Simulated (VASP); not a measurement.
# Zn (Immm) in VASP: further runs, part 2 of 3

VASP 6.6.1. The steps go on from the part before.

## 3. Single point, PBE (engineering shear strain xy -0.0933, normal strain along z -0.0233)

The input, INCAR:

```
  ALGO = Fast
  EDIFF = 1E-6
  ENCUT = 520
  GGA = PE
  ISIF = 2
  ISMEAR = 0
  LASPH = True
  LCHARG = False
  LREAL = False
  LWAVE = False
  NBANDS = 12
  NELM = 60
  PREC = Accurate
  SIGMA = 0.15
```

The input, KPOINTS:

```
k-points
0
Gamma
  20 20 20
```

The input, POSCAR:

```
Zn
1.0
   -0.0916364303      1.9643393415      1.9185702348
    1.9643393415     -0.0916364303      1.9185702348
    1.8727029112      1.8727029112      0.0000000000
Zn
1
Direct
    0.0000000000      0.0000000000      0.0000000000
```

Potentials or basis: VASP PAW PBE potentials, release 64 (Zn).

Command:

```sh
$ cat potpaw_PBE.64/Zn/POTCAR > POTCAR
$ mpirun -np 1 vasp_std > vasp.out
```

OUTCAR:

```text
EDIFF = 1E-6
   ENCUT = 520
   GGA = PE
   ISIF = 2
   ISMEAR = 0
   LASPH = True
   LREAL = False
   NELM = 60
   PREC = Accurate

 ion  position               nearest neighbor table
   1  0.000  0.000  0.000-

  LATTYP: Found a body centered orthorhombic cell.
 ALAT       =     2.6484018553
 B/A-ratio  =     1.0978654220
 C/A-ratio  =     1.4488512995

  Lattice vectors:

 A1 = (   0.0916364303,  -1.9643393415,  -1.9185702348)
 A2 = (  -0.0916364303,   1.9643393415,  -1.9185702348)
 A3 = (   1.9643393415,  -0.0916364303,   1.9185702348)

Analysis of symmetry for initial positions (statically):
=====================================================================
 Subroutine PRICEL returns:
 Original cell was already a primitive cell.

 Routine SETGRP: Setting up the symmetry group for a
 body centered orthorhombic supercell.

 Subroutine GETGRP returns: Found  8 space group operations
 (whereof  8 operations were pure point group operations)
 out of a pool of  8 trial point group operations.

The static configuration has the point symmetry D_2h.

Analysis of symmetry for dynamics (positions and initial velocities):
=====================================================================
 Subroutine PRICEL returns:
 Original cell was already a primitive cell.

 Routine SETGRP: Setting up the symmetry group for a
 body centered orthorhombic supercell.

 Subroutine GETGRP returns: Found  8 space group operations
 (whereof  8 operations were pure point group operations)
 out of a pool of  8 trial point group operations.

The dynamic configuration has the point symmetry D_2h.

 Subroutine INISYM returns: Found  8 space group operations
 (whereof  8 operations are pure point group operations),
 and found     1 'primitive' translations

----------------------------------------------------------------------------------------

                                     Primitive cell

  volume of cell :      14.7739

  direct lattice vectors                    reciprocal lattice vectors
    -0.091636430  1.964339341  1.918570235    -0.243193527  0.243193527  0.260610736
     1.964339341 -0.091636430  1.918570235     0.243193527 -0.243193527  0.260610736
     1.872702911  1.872702911  0.000000000     0.266993764  0.266993764 -0.260610736

  length of vectors
     2.747351093  2.747351093  2.648401855     0.431513776  0.431513776  0.458791125

  position of ions in fractional coordinates (direct lattice)
     0.000000000  0.000000000  0.000000000

  ion indices of the primitive-cell ions
   primitive index   ion index
                 1           1

----------------------------------------------------------------------------------------

 KPOINTS: k-points

Automatic generation of k-mesh.
 Grid dimensions read from file:
 generate k-points for:   20   20   20

 Generating k-lattice:

  Cartesian coordinates                     Fractional coordinates (reciprocal lattice)
    -0.012159676  0.012159676  0.013030537     0.050000000 -0.000000000  0.000000000
     0.012159676 -0.012159676  0.013030537    -0.000000000  0.050000000  0.000000000
     0.013349688  0.013349688 -0.013030537    -0.000000000 -0.000000000  0.050000000

  Length of vectors
     0.021575689  0.021575689  0.022939556

  Shift w.r.t. Gamma in fractional coordinates (k-lattice)
     0.000000000  0.000000000  0.000000000

 Subroutine IBZKPT returns following result:
 ===========================================

 Found   1166 irreducible k-points:

 Following reciprocal coordinates:
            Coordinates               Weight
  0.000000  0.000000  0.000000      1.000000
  0.050000  0.000000  0.000000      4.000000
  0.100000  0.000000  0.000000      4.000000
  0.150000  0.000000  0.000000      4.000000
  0.200000  0.000000  0.000000      4.000000
  0.250000  0.000000  0.000000      4.000000
[... 16 lines left out ...]
 -0.400000  0.050000  0.000000      4.000000
 -0.350000  0.050000  0.000000      4.000000
 [... further k-points ...]
   k-points           NKPTS =   1166   k-points in BZ     NKDIM =   1166   number of bands    NBANDS=     12
   number of dos      NEDOS =    301   number of ions     NIONS =      1
   total plane-waves  NPLWV =   8000
   dimension x,y,z NGX =    20 NGY =   20 NGZ =   20
   dimension x,y,z NGXF=    40 NGYF=   40 NGZF=   40
   ions per type =               1
   NGX,Y,Z   is equivalent  to a cutoff of  12.10, 12.10, 12.55 a.u.
   NGXF,Y,Z  is equivalent  to a cutoff of  24.20, 24.20, 25.11 a.u.
 SYSTEM =  unknown system
   PREC   = accura    normal or accurate (medium, high low for compatibility)
   ISTART =      0    job   : 0-new  1-cont  2-samecut
   ICHARG =      2    charge: 1-file 2-atom 10-const
   ISPIN  =      1    spin polarized calculation?
   LNONCOLLINEAR =      F non collinear calculations
   LSORBIT =      F    spin-orbit coupling
   LASPH  =      T    aspherical Exc in radial PAW
   ENCUT  =  520.0 eV  38.22 Ry    6.18 a.u.   5.11  5.11  4.92*2*pi/ulx,y,z
   NELM   =     60;   NELMIN=  2; NELMDL= -5     # of ELM steps
   EDIFF  = 0.1E-05   stopping-criterion for ELM
   LREAL  =      F    real-space projection
   EDIFFG = 0.1E-04   stopping-criterion for IOM
   NSW    =      0    number of steps for IOM
   IBRION =     -1    ionic relax: 0-MD 1-quasi-New 2-CG
   NFREE  =      0    steps in history (QN), initial steepest desc. (CG)
   ISIF   =      2    stress and relaxation
   ISYM   =      2    0-nonsym 1-usesym 2-fastsym
   POTIM  = 0.5000    time-step for ionic-motion
   TEBEG  =    0.0;   TEEND  =   0.0 temperature during run
   PSTRESS=    0.0 pullay stress
   NELECT =      12.0000    total number of electrons
   NUPDOWN=      -1.0000    fix difference up-down
   EMIN   =  10.00;   EMAX   =-10.00  energy-range for DOS
   EFERMI =   0.00;   METHOD = LEGACY
   ISMEAR =     0;   SIGMA  =   0.15  broadening in eV -4-tet -1-fermi 0-gaus
   EFERMI_NEDOS =   21; number of points for ismear=-14 and -15
   IALGO  =     68    algorithm
   IMIX   =      4    mixing-type and parameters
     AMIX     =   0.40;   BMIX     =  1.00
     AMIX_MAG =   1.60;   BMIX_MAG =  1.00
  volume/ion in A,a.u.               =      14.77        99.70
  Fermi-wavevector in a.u.,A,eV,Ry     =   1.527462  2.886484 31.744295  2.333140
  Thomas-Fermi vector in A             =   2.635355
   LORBIT       =      0    0 simple, 1 ext, 2 COOP (PROOUT), +10 PAW based schemes
   GGA     = PE    functional components
   LHFCALC =     F    Hartree Fock is set to
   AEXX    =    0.0000 exact exchange contribution
   IVDW    =     0    specifies the selected vdW correction
   LEPSILON=     F    determine dielectric tensor
   LRPA    =     F    only Hartree local field effects (RPA)
 non-spin polarized calculation
 RMM-DIIS sequential band-by-band and
 Gauss-broadening in eV      SIGMA  =   0.15
  energy-cutoff  :      520.00
  volume of cell :       14.77
 maximum number of plane-waves:       412
   NGX = 11   NGY = 11   NGZ =  9

 number of electron      12.0000005 magnetization

 Free energy of the ion-electron system (eV)
  ---------------------------------------------------
  ext. energy  EPLUGINS =         0.00000000
  ---------------------------------------------------
  free energy    TOTEN  =        -1.08507985 eV

  energy without entropy =       -1.08220445  energy(sigma->0) =       -1.08364215

 E-fermi :   3.2659     XC(G=0): -11.7119

 val. band max:        3.2548104611   @ k =  -0.3500   0.1000   0.3500
 cond. band min:       3.2715374644   @ k =  -0.4000  -0.4500   0.1500
 fundamental gap:      0.0167270033
 Fermi energy:         3.2658901456

 k-point     1 :       0.0000    0.0000    0.0000
  band No.  band energies     occupation
      1      -7.2982      2.00000
      2      -4.5709      2.00000
      3      -4.4472      2.00000
      4      -4.3188      2.00000
      5      -4.0428      2.00000
      6      -3.9834      2.00000
      7      20.0958      0.00000
      8      20.3828      0.00000
      9      23.0061      0.00000
     10      23.9791      0.00000
     11      24.0079      0.00000
     12      24.1713      0.00000
[... 331 lines left out ...]
 k-point    24 :      -0.3500    0.0500    0.0000
  band No.  band energies     occupation
      1      -5.2618      2.00000
      2      -4.4896      2.00000
      3      -4.2957      2.00000
      4      -3.9163      2.00000
      5      -3.8074      2.00000
      6      -2.7319      2.00000
      7       5.3146      0.00000
      8      17.3188      0.00000
      9      20.7533      0.00000
     10      22.1861      0.00000
     11      24.1738      0.00000
     12      25.1552      0.00000

 [... further k-points ...]

------------------------ aborting loop because EDIFF is reached ----------------------------------------

  FORCE on cell =-STRESS in cart. coord.  units (eV):
  Direction    XX          YY          ZZ          XY          YZ          ZX
  --------------------------------------------------------------------------------------
  -------------------------------------------------------------------------------------
  Total        0.2256128      0.2256128      0.2367278      0.0062534      0.0000000      0.0000000
  in kB       24.4669484     24.4669484     25.6723261      0.6781653      0.0000000      0.0000000
  external PRESSURE =      24.8687410 kB  Pullay stress =       0.0000000 kB

 VOLUME and BASIS-vectors are now :
 -----------------------------------------------------------------------------
  energy-cutoff  :      520.00
  volume of cell :       14.77
      direct lattice vectors                 reciprocal lattice vectors
    -0.091636430  1.964339341  1.918570235    -0.243193527  0.243193527  0.260610736
     1.964339341 -0.091636430  1.918570235     0.243193527 -0.243193527  0.260610736
     1.872702911  1.872702911  0.000000000     0.266993764  0.266993764 -0.260610736

 POSITION                                       TOTAL-FORCE (eV/Angst)
 -----------------------------------------------------------------------------------
      0.00000      0.00000      0.00000         0.000000      0.000000      0.000000
 -----------------------------------------------------------------------------------
    total drift:                                0.000000      0.000000      0.000000

  FREE ENERGIE OF THE ION-ELECTRON SYSTEM (eV)
  ---------------------------------------------------
  free  energy   TOTEN  =        -1.0850798513 eV

  energy  without entropy=       -1.0822044540  energy(sigma->0) =       -1.08364215
```

stdout:

```text
POSCAR found type information on POSCAR Zn
 POSCAR found :  1 types and       1 ions
 scaLAPACK will be used
 LDA part: xc-table for (Slater+PW92), standard interpolation
 POSCAR, INCAR and KPOINTS ok, starting setup
 FFT: planning ... GRIDC
 FFT: planning ... GRID_SOFT
 FFT: planning ... GRID
 WAVECAR not read
 entering main loop
WARNING in EDDRMM: call to ZHEGV failed, returncode =   8  4     12
WARNING in EDDRMM: call to ZHEGV failed, returncode =   6  3     12
WARNING in EDDRMM: call to ZHEGV failed, returncode =   6  3     11
WARNING in EDDRMM: call to ZHEGV failed, returncode =   8  4     10
WARNING in EDDRMM: call to ZHEGV failed, returncode =   8  4     11
```

It took 58 s on 1 thread of Intel Xeon 6975P-C (Granite Rapids), shared host; peak memory 0.29 GiB.

Results:

```yaml
Free_energy: -1.0851 eV
Pressure: 2.5 GPa
Band_gap_on_the_k_mesh: zero (bands 6 and 7 overlap by 3.85 eV)
```

Levels at points of the mesh, in eV from the Fermi level:
```csv
k point,band 3,band 4,band 5,band 6,band 7,band 8,band 9,band 10
"(0.00, 0.00, 0.00)",-7.71,-7.58,-7.31,-7.25,16.83,17.12,19.74,20.71
"(0.50, 0.00, 0.00)",-7.60,-7.10,-6.96,-3.29,-1.93,16.16,16.73,18.46
"(0.50, 0.50, 0.00)",-7.01,-6.92,-6.92,-0.80,2.19,6.49,10.23,10.76
"(0.00, 0.00, 0.50)",-7.59,-7.02,-6.93,-2.68,-0.67,14.02,14.78,17.73
"(0.50, 0.00, 0.50)",-7.07,-6.92,-6.89,-1.16,1.71,8.72,8.84,12.43
```

Caveat: the cell differs from its parent crystal (engineering shear strain xy -0.0933, normal strain along z -0.0233).

[end of part 2 of 3]
